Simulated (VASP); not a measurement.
Crystal: ZrSnTe4.

```
Zr Sn Te
1.0
     5.42960    0.00000    0.00000
     0.00000    5.42960    0.00000
     0.00000    0.00000    6.65508
Zr Sn Te
1 1 4
Direct
  0.00000 0.00000 0.50000
  0.00000 0.00000 0.00000
  0.00000 0.50000 0.00000
  0.50000 0.00000 0.00000
  0.00000 0.50000 0.50000
  0.50000 0.00000 0.50000
```

The cell was generated, and may not be a known phase.

| Property | Result |
| --- | --- |
| Program | VASP 6.6.1 |
| Task | relaxation of cell and atoms |
| Functional | PBE |
| Potentials or basis | VASP PAW PBE potentials, release 64 (Zr_sv, Sn_d, Te) |
| Cutoff | 600 eV |
| k mesh | 4 × 4 × 4 |
| Occupations | gaussian, width 0.1 eV |
| Spin | no spin polarisation |

At the start: pressure 7.4 GPa; volume 32.70 Å³/atom.

Where does the relaxation end?

Over 6 steps the energy falls by 251.1 meV/atom and the volume is 35.58 Å³/atom (+8.8 %); space group P4/mmm (No. 123, to 0.1 Å) before and after.

Step by step:
| step | energy change (eV) | largest force (eV/Å) | pressure (GPa) | volume (Å³) |
| --- | --- | --- | --- | --- |
| 1 | 0.0000 | 0.0000 | 7.40 | 196.20 |
| 2 | -1.1283 | 0.0000 | -4.02 | 240.38 |
| 3 | -1.2758 | 0.0000 | -2.43 | 226.71 |
| 4 | -1.4664 | 0.0000 | 0.12 | 215.03 |
| 5 | -1.4937 | 0.0000 | -0.72 | 217.81 |
| 6 | -1.5067 | 0.0000 | 0.05 | 213.45 |

Final structure:
```
CELL_PARAMETERS angstrom
5.88296 0.00000 0.00000
0.00000 5.88296 0.00000
0.00000 0.00000 6.16750
ATOMIC_POSITIONS crystal
Zr 0.00000 0.00000 0.50000
Sn 0.00000 0.00000 0.00000
Te 0.00000 0.50000 0.00000
Te 0.50000 0.00000 0.00000
Te 0.00000 0.50000 0.50000
Te 0.50000 0.00000 0.50000
```

Timing: the PBE cell relaxation behind this (6 atoms in its input) took 9 min on one MPI rank of AMD EPYC 9R14 (Zen 4). The command was `mpirun -np 1 vasp_std > vasp.out`. The host was shared, so the time is rough.
